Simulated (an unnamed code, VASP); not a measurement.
# Sr: VASP beside the unnamed code

```
Sr
1.0
     4.27155    0.00000    0.00000
    -2.13577    3.69927    0.00000
     0.00000    0.00000    6.99949
Sr
2
Cartesian
  0.0000 2.4662 1.7499
  2.1358 1.2331 5.2496
```

Alike in both runs: functional PBE; k mesh 9 × 9 × 5; occupations fermi-dirac, width 0.1 eV; no spin polarisation.

The unnamed code relaxed the structure, and its values are those at the end. VASP's run is a single point on that final structure, the one shown.

```csv
,VASP,unnamed code
version,VASP 6.6.1,unnamed code
potentials or method,"VASP PAW PBE potentials, release 64 (Sr_sv)","plane waves (420 eV) with PAW, scalar-relativistic"
plane-wave cutoff (eV),520,420
valence electrons in the cell,20,20
```

```csv
,VASP,unnamed code,unnamed code less VASP
pressure (GPa),0.0,0.0,0.00
```

The functional is the same, so the differences come from potentials, cutoffs and numerics.

Run times:

- unnamed code: 21 s of wall time on 1 thread of an Intel Xeon Platinum 8259CL (Skylake/Cascade Lake), started by `dft run input.yaml --threads 1 --pin off --max-ram 3584MiB --backend cpu --events-out ev --progress --plain --runs-dir out`.

Each run was timed once on a shared host, so it is rough. The unnamed code's time covers its whole relaxation, of 4 steps. The unnamed code was a development build.
